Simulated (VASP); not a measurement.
# TiH2 (Fd-3m) in VASP: notebook

The runs below take TiH2 through single point, relaxation of cell and atoms, with PBE.

Program: VASP 6.6.1. These are calculated values, not measurements. Logs are shortened: lines on timing, memory, paths and dates and some standing lists are left out, and cuts for length are marked.

**1. The cell of the first run**

It takes space group Fd-3m (No. 227, cubic). The conventional cell has a = 7.948 Å, b = 7.948 Å, c = 7.948 Å, α = 90.00°, β = 90.00°, γ = 90.00°. Ti (site symmetry -43m) has 4 H at 1.72 Å within 2.3 Å. H (site symmetry -3m) has 2 Ti at 1.72 Å within 2.3 Å.

**2. Single point, PBE**

Input file INCAR:

```
SYSTEM = TiH2
PREC = Accurate
ENCUT = 520
EDIFF = 1E-6
ISMEAR = 0
SIGMA = 0.1
LREAL = .False.
LASPH = .True.
NELM = 60
ALGO = Normal
ISIF = 2
LWAVE = .False.
LCHARG = .True.
GGA = PE
LELF = .True.
LVHAR = .True.
NBANDS = 23
```

Input file KPOINTS:

```
regular mesh
0
Gamma
  6 6 6
  0 0 0
```

Input file POSCAR:

```
TiH2
1.0
    0.0000000000      3.9739420189      3.9739420189
    3.9739420189      0.0000000000      3.9739420189
    3.9739420189      3.9739420189      0.0000000000
Ti H
2 4
Direct
    0.5000000000      0.5000000000      0.5000000000
    0.7500000000      0.7500000000      0.7500000000
    0.6250000000      0.6250000000      0.6250000000
    0.1250000000      0.6250000000      0.6250000000
    0.6250000000      0.6250000000      0.1250000000
    0.6250000000      0.1250000000      0.6250000000
```

Potentials or basis: VASP PAW PBE potentials, release 64 (Ti_sv, H).

The run is started by

```
> cat potpaw_PBE.64/Ti_sv/POTCAR potpaw_PBE.64/H/POTCAR > POTCAR
> mpirun -np 1 vasp_std > vasp.out
```

OUTCAR:

```text
SYSTEM = TiH2
   PREC = Accurate
   ENCUT = 520
   EDIFF = 1E-6
   ISMEAR = 0
   LREAL = .False.
   LASPH = .True.
   NELM = 60
   ISIF = 2
   GGA = PE

 ion  position               nearest neighbor table
   1  0.500  0.500  0.500-   3 1.72   4 1.72   5 1.72   6 1.72
   2  0.750  0.750  0.750-   3 1.72   4 1.72   5 1.72   6 1.72
   3  0.625  0.625  0.625-   1 1.72   2 1.72
   4  0.125  0.625  0.625-   1 1.72   2 1.72
   5  0.625  0.625  0.125-   1 1.72   2 1.72
   6  0.625  0.125  0.625-   1 1.72   2 1.72

  LATTYP: Found a face centered cubic cell.
 ALAT       =     7.9478840378

  Lattice vectors:

 A1 = (   0.0000000000,   3.9739420189,   3.9739420189)
 A2 = (   3.9739420189,   0.0000000000,   3.9739420189)
 A3 = (   3.9739420189,   3.9739420189,   0.0000000000)

Analysis of symmetry for initial positions (statically):
=====================================================================
 Subroutine PRICEL returns:
 Original cell was already a primitive cell.

 Routine SETGRP: Setting up the symmetry group for a
 face centered cubic supercell.

 Subroutine GETGRP returns: Found 48 space group operations
 (whereof 24 operations were pure point group operations)
 out of a pool of 48 trial point group operations.

The static configuration has the point symmetry T_d .
 The point group associated with its full space group is O_h .

Analysis of symmetry for dynamics (positions and initial velocities):
=====================================================================
 Subroutine PRICEL returns:
 Original cell was already a primitive cell.

 Routine SETGRP: Setting up the symmetry group for a
 face centered cubic supercell.

 Subroutine GETGRP returns: Found 48 space group operations
 (whereof 24 operations were pure point group operations)
 out of a pool of 48 trial point group operations.

The dynamic configuration has the point symmetry T_d .
 The point group associated with its full space group is O_h .

 Subroutine INISYM returns: Found 48 space group operations
 (whereof 24 operations are pure point group operations),
 and found     1 'primitive' translations

----------------------------------------------------------------------------------------

                                     Primitive cell

  volume of cell :     125.5147

  direct lattice vectors                    reciprocal lattice vectors
     0.000000000  3.973942019  3.973942019    -0.125819652  0.125819652  0.125819652
[... 89 lines left out ...]
   IBRION =     -1    ionic relax: 0-MD 1-quasi-New 2-CG
   NFREE  =      0    steps in history (QN), initial steepest desc. (CG)
   ISIF   =      2    stress and relaxation
   ISYM   =      2    0-nonsym 1-usesym 2-fastsym
   POTIM  = 0.5000    time-step for ionic-motion
   TEBEG  =    0.0;   TEEND  =   0.0 temperature during run
   PSTRESS=    0.0 pullay stress
   NELECT =      28.0000    total number of electrons
   NUPDOWN=      -1.0000    fix difference up-down
   EMIN   =  10.00;   EMAX   =-10.00  energy-range for DOS
   EFERMI =   0.00;   METHOD = LEGACY
   ISMEAR =     0;   SIGMA  =   0.10  broadening in eV -4-tet -1-fermi 0-gaus
   EFERMI_NEDOS =   21; number of points for ismear=-14 and -15
   IALGO  =     38    algorithm
   IMIX   =      4    mixing-type and parameters
     AMIX     =   0.40;   BMIX     =  1.00
     AMIX_MAG =   1.60;   BMIX_MAG =  1.00
  volume/ion in A,a.u.               =      20.92       141.17
  Fermi-wavevector in a.u.,A,eV,Ry     =   0.992878  1.876268 13.412721  0.985807
  Thomas-Fermi vector in A             =   2.124721
   LORBIT       =      0    0 simple, 1 ext, 2 COOP (PROOUT), +10 PAW based schemes
   GGA     = PE    functional components
   LHFCALC =     F    Hartree Fock is set to
   AEXX    =    0.0000 exact exchange contribution
   IVDW    =     0    specifies the selected vdW correction
   LEPSILON=     F    determine dielectric tensor
   LRPA    =     F    only Hartree local field effects (RPA)
 non-spin polarized calculation
 Gauss-broadening in eV      SIGMA  =   0.10
  energy-cutoff  :      520.00
  volume of cell :      125.51
 maximum number of plane-waves:      3402
 NGX is ok and might be reduce to    42
   NGX = 21   NGY = 21   NGZ = 21

 number of electron      28.0000003 magnetization

 Free energy of the ion-electron system (eV)
  ---------------------------------------------------
  ext. energy  EPLUGINS =         0.00000000
  ---------------------------------------------------
  free energy    TOTEN  =       -25.75005518 eV

  energy without entropy =      -25.69086795  energy(sigma->0) =      -25.72046156

 E-fermi :   0.2257     XC(G=0):  -6.5508

 val. band max:        0.2095471239   @ k =  -0.3333   0.1667   0.0000
 cond. band min:       0.2383199237   @ k =   0.3333   0.1667   0.0000
 fundamental gap:      0.0287727999
 Fermi energy:         0.2257379904

 k-point     1 :       0.0000    0.0000    0.0000
  band No.  band energies     occupation
      1     -57.3100      2.00000
      2     -57.2955      2.00000
      3     -33.6156      2.00000
      4     -33.6156      2.00000
      5     -33.6156      2.00000
      6     -33.5470      2.00000
[... 405 lines left out ...]
     22       1.6584      0.00000
     23       5.2971      0.00000

------------------------ aborting loop because EDIFF is reached ----------------------------------------

  FORCE on cell =-STRESS in cart. coord.  units (eV):
  Direction    XX          YY          ZZ          XY          YZ          ZX
  --------------------------------------------------------------------------------------
  -------------------------------------------------------------------------------------
  Total        0.0436252      0.0436252      0.0436252     -0.0000000      0.0000000      0.0000000
  in kB        0.5568699      0.5568699      0.5568699     -0.0000000      0.0000000      0.0000000
  external PRESSURE =       0.5568699 kB  Pullay stress =       0.0000000 kB

 VOLUME and BASIS-vectors are now :
 -----------------------------------------------------------------------------
  energy-cutoff  :      520.00
  volume of cell :      125.51
      direct lattice vectors                 reciprocal lattice vectors
     0.000000000  3.973942019  3.973942019    -0.125819652  0.125819652  0.125819652
     3.973942019  0.000000000  3.973942019     0.125819652 -0.125819652  0.125819652
     3.973942019  3.973942019  0.000000000     0.125819652  0.125819652 -0.125819652

 POSITION                                       TOTAL-FORCE (eV/Angst)
 -----------------------------------------------------------------------------------
      3.97394      3.97394      3.97394        -0.000000     -0.000000     -0.000000
      5.96091      5.96091      5.96091         0.000000      0.000000      0.000000
      4.96743      4.96743      4.96743        -0.000000      0.000000     -0.000000
      4.96743      2.98046      2.98046        -0.000000      0.000000     -0.000000
      2.98046      2.98046      4.96743        -0.000000      0.000000     -0.000000
      2.98046      4.96743      2.98046        -0.000000      0.000000     -0.000000
 -----------------------------------------------------------------------------------
    total drift:                               -0.000000     -0.000000      0.000000

  FREE ENERGIE OF THE ION-ELECTRON SYSTEM (eV)
  ---------------------------------------------------
  free  energy   TOTEN  =       -25.7500551767 eV

  energy  without entropy=      -25.6908679490  energy(sigma->0) =      -25.72046156
```

OSZICAR:

```text
N       E                     dE             d eps       ncg     rms          rms(c)
DAV:   1     0.277247661150E+03    0.27725E+03   -0.13903E+04   768   0.115E+03
DAV:   2     0.320286361713E+01   -0.27404E+03   -0.26737E+03   773   0.363E+02
DAV:   3    -0.268694515550E+02   -0.30072E+02   -0.29637E+02  1313   0.109E+02
DAV:   4    -0.309785910003E+02   -0.41091E+01   -0.40966E+01  1049   0.315E+01
DAV:   5    -0.312340382627E+02   -0.25545E+00   -0.25542E+00  1108   0.606E+00    0.159E+01
DAV:   6    -0.263647789298E+02    0.48693E+01   -0.22861E+01   896   0.371E+01    0.522E+00
DAV:   7    -0.258943758263E+02    0.47040E+00   -0.25633E+00   939   0.116E+01    0.305E+00
DAV:   8    -0.257423541205E+02    0.15202E+00   -0.66097E-01   943   0.403E+00    0.102E+00
DAV:   9    -0.257476947896E+02   -0.53407E-02   -0.68411E-02   911   0.231E+00    0.348E-01
DAV:  10    -0.257502368548E+02   -0.25421E-02   -0.12339E-02   949   0.969E-01    0.165E-01
DAV:  11    -0.257499721612E+02    0.26469E-03   -0.14330E-03   998   0.325E-01    0.689E-02
DAV:  12    -0.257500507593E+02   -0.78598E-04   -0.79907E-04   932   0.162E-01    0.299E-02
DAV:  13    -0.257500528945E+02   -0.21352E-05   -0.56160E-05   933   0.656E-02    0.144E-02
DAV:  14    -0.257500592784E+02   -0.63839E-05   -0.12897E-05   874   0.360E-02    0.143E-02
DAV:  15    -0.257500553438E+02    0.39346E-05   -0.16225E-05   983   0.343E-02    0.330E-03
DAV:  16    -0.257500551767E+02    0.16707E-06   -0.42573E-07   557   0.548E-03
   1 F= -.25750055E+02 E0= -.25720462E+02  d E =-.591872E-01
```

stdout:

```text
POSCAR found type information on POSCAR TiH
 POSCAR found :  2 types and       6 ions
 scaLAPACK will be used
 LDA part: xc-table for (Slater+PW92), standard interpolation
 POSCAR, INCAR and KPOINTS ok, starting setup
 FFT: planning ... GRIDC
 FFT: planning ... GRID_SOFT
 FFT: planning ... GRID
 WAVECAR not read
 entering main loop
```

Wall time 57 s (1 thread of Intel Xeon Platinum 8259CL at 2.50GHz (Skylake/Cascade Lake), shared host); peak memory 0.26 GiB.

Results:

```
Free energy            : -25.7501 eV
Pressure               : 0.1 GPa
Band gap on the k mesh : zero (band 14 reaches 0.24 eV, above the bottom of band 15 at 0.18 eV)
```

Levels at points of the mesh, in eV from the Fermi level:
```csv
k point,band 12,band 13,band 14,band 15,band 16,band 17
"(0.00, 0.00, 0.00)",-4.40,-0.14,-0.14,0.47,0.47,0.47
"(0.50, 0.00, 0.00)",-4.39,-0.08,-0.08,-0.05,0.68,0.68
"(0.50, 0.50, 0.00)",-4.39,-0.30,-0.30,0.53,0.53,1.00
```

**3. Relaxation of cell and atoms, PBE**

This run uses another cell than the first one, of 8.27 Å³/atom, 0.396 times its volume.

Input file INCAR:

```
SYSTEM = TiH2
ALGO = Normal ; EDIFF = 1E-6
EDIFFG = -0.04 ; ENCUT = 600
GGA = PE ; IBRION = 2
ISIF = 3 ; ISMEAR = 0
LASPH = .TRUE. ; LCHARG = .FALSE.
LREAL = .FALSE. ; LWAVE = .FALSE.
NELM = 80 ; NSW = 90
PREC = Accurate ; SIGMA = 0.1
```

Input file KPOINTS:

```
k-points
0
G
  6 6 6
  0 0 0
```

Edit POSCAR of step 2 so:

```diff
@@ -2,5 +2,5 @@
 1.0
-    0.0000000000      3.9739420189      3.9739420189
-    3.9739420189      0.0000000000      3.9739420189
-    3.9739420189      3.9739420189      0.0000000000
+    0.0000000000      2.9171369442      2.9171369442
+    2.9171369442      0.0000000000      2.9171369442
+    2.9171369442      2.9171369442      0.0000000000
 Ti H
```

Potentials or basis: VASP PAW PBE potentials, release 64 (Ti_sv, H).

The run is started by

```
> cat potpaw_PBE.64/Ti_sv/POTCAR potpaw_PBE.64/H/POTCAR > POTCAR
> mpirun -np 1 vasp_std > vasp.out
```

It took 98 s on 1 thread of Intel Xeon Platinum 8259CL at 2.50GHz (Skylake/Cascade Lake), shared host; peak memory 0.21 GiB.

It converged, with:

```yaml
Free_energy: -25.5047 eV
Relaxed_volume: 20.47 Å³/atom
Relaxed_cell: a = 5.580 Å, b = 5.580 Å, c = 5.580 Å, α = 60.00°, β = 60.00°, γ = 60.00°
Space_group_after_relaxing_to_0.05_Å: Fd-3m (No. 227)
Energy_gained_by_relaxing: 2478.9 meV/atom
Ionic_steps: 5
Pressure_after_relaxing: 0.0 GPa
Band_gap_on_the_k_mesh: zero (band 14 reaches 0.29 eV, above the bottom of band 15 at 0.22 eV)
```

Step by step:
| step | energy change (eV) | largest force (eV/Å) | pressure (GPa) | volume (Å³) |
| --- | --- | --- | --- | --- |
| 1 | 0.0000 | 0.0000 | 128.80 | 49.65 |
| 2 | -14.8160 | 0.0000 | 2.33 | 114.43 |
| 3 | -14.8561 | 0.0000 | 1.19 | 118.09 |
| 4 | -14.8673 | 0.0000 | -0.66 | 125.66 |
| 5 | -14.8732 | 0.0000 | -0.01 | 122.82 |

Final structure:
```cif
data_structure
_symmetry_space_group_name_H-M 'P 1'
_symmetry_Int_Tables_number 1
_cell_length_a 5.5796
_cell_length_b 5.5796
_cell_length_c 5.5796
_cell_angle_alpha 60.000
_cell_angle_beta 60.000
_cell_angle_gamma 60.000
_cell_volume 122.82
loop_
_atom_site_label
_atom_site_type_symbol
_atom_site_fract_x
_atom_site_fract_y
_atom_site_fract_z
_atom_site_occupancy
Ti1 Ti 0.50000 0.50000 0.50000 1
Ti2 Ti 0.75000 0.75000 0.75000 1
H1 H 0.62500 0.62500 0.62500 1
H2 H 0.12500 0.62500 0.62500 1
H3 H 0.62500 0.62500 0.12500 1
H4 H 0.62500 0.12500 0.62500 1
```

Levels at points of the mesh, in eV from the Fermi level:
```csv
k point,band 10,band 11,band 12,band 13,band 14,band 15,band 16,band 17,band 18
"(0.00, 0.00, 0.00)",-4.42,-4.42,-4.42,-0.13,-0.13,0.49,0.49,0.49,1.22
"(0.50, 0.00, 0.00)",-4.83,-4.41,-4.41,-0.08,-0.08,-0.06,0.71,0.71,1.21
"(0.50, 0.50, 0.00)",-5.22,-4.41,-4.41,-0.30,-0.30,0.55,0.55,1.03,1.03
```

Caveat: the volume moved by over 15 % at a fixed basis, so the end points are rough.
